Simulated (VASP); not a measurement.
Wanted: the native input for a VASP 6.6.1 run.

```yaml
Task: single point
Functional: r2SCAN
Potentials_or_basis: VASP PAW PBE potentials, release 64 (Li_sv, Ag, S, Nb_sv)
Cutoff: 520 eV
k_mesh: 4 × 4 × 4
Occupations: fermi-dirac, width 0.1 eV
Spin: no spin polarisation
Dipole_correction: no
Further_INCAR_settings: LREAL = Auto; ALGO = Normal; EDIFF = 1e-06; NBANDS = 68
```

Crystal: Li2NbAgS4.

```xyz
16
Lattice="-5.3042 0.0000 0.0000 2.6521 0.0000 10.1568 2.6521 5.9209 0.0000" Properties=species:S:1:pos:R:3 pbc="T T T"
Li   -0.6630    4.4407    1.1288
Li    1.9891    4.4407    3.9496
Li    0.6630    1.4802    9.0280
Li   -1.9891    1.4802    6.2072
Ag   -0.6630    4.4407    7.6176
Ag    0.6630    1.4802    2.5392
S    -0.8572    0.2547    1.3531
S    -3.1210    2.7058    1.3531
S    -0.8572    2.7058    3.7253
S    -3.1210    0.2547    3.7253
S     0.8572    5.6662    8.8037
S     3.1210    3.2152    8.8037
S     0.8572    3.2152    6.4315
S     3.1210    5.6662    6.4315
Nb    1.9891    4.4407    7.6176
Nb   -1.9891    1.4802    2.5392
```

These files were run (other wordings do the same):

POSCAR

```
Li2NbAgS4
1.0
   -5.3042263100      0.0000000000      0.0000000000
    2.6521131500      0.0000000000     10.1567904400
    2.6521131500      5.9209447500      0.0000000000
Li Ag S Nb
4 2 8 2
Direct
    0.5555700000      0.1111400000      0.7500000000
    0.1944300000      0.3888600000      0.7500000000
    0.4444300000      0.8888600000      0.2500000000
    0.8055700000      0.6111400000      0.2500000000
    0.8750000000      0.7500000000      0.7500000000
    0.1250000000      0.2500000000      0.2500000000
    0.2497200000      0.1332200000      0.0430200000
    0.8835000000      0.1332200000      0.4569800000
    0.5734800000      0.3667800000      0.4569800000
    0.7933000000      0.3667800000      0.0430200000
    0.7502800000      0.8667800000      0.9569800000
    0.1165000000      0.8667800000      0.5430200000
    0.4265200000      0.6332200000      0.5430200000
    0.2067000000      0.6332200000      0.9569800000
    0.3750000000      0.7500000000      0.7500000000
    0.6250000000      0.2500000000      0.2500000000
```

INCAR.step1

```
ALGO = Normal
EDIFF = 1E-4
ENCUT = 520
GGA = PE
ISMEAR = -1
LASPH = True
LCHARG = False
LREAL = Auto
LWAVE = True
NBANDS = 68
NELM = 100
PREC = Accurate
SIGMA = 0.1
```

INCAR.step2

```
ALGO = Normal
EDIFF = 1E-6
ENCUT = 520
ISIF = 2
ISMEAR = -1
ISTART = 1
LASPH = True
LCHARG = False
LMIXTAU = True
LREAL = Auto
LWAVE = False
METAGGA = R2SCAN
NBANDS = 68
NELM = 100
PREC = Accurate
SIGMA = 0.1
```

KPOINTS

```
k-points
0
Gamma
  4 4 4
```

Potentials or basis: VASP PAW PBE potentials, release 64 (Li_sv, Ag, S, Nb_sv).

The run is started by

```console
$ cat potpaw_PBE.64/Li_sv/POTCAR potpaw_PBE.64/Ag/POTCAR potpaw_PBE.64/S/POTCAR potpaw_PBE.64/Nb_sv/POTCAR > POTCAR
$ cp INCAR.step1 INCAR
$ mpirun -np 1 vasp_std > vasp.out
$ cp INCAR.step2 INCAR
$ mpirun -np 1 vasp_std > vasp.out
```

Results of the run:

The largest force is 8.054 eV/Å and the band gap on the k mesh is 2.34 eV.

Caveat: the PAW data sets were made with another functional, which shifts forces and pressure a little.

Run time: 40 min on 1 thread of AMD EPYC (Zen 3) (shared host), peak memory 0.56 GiB.
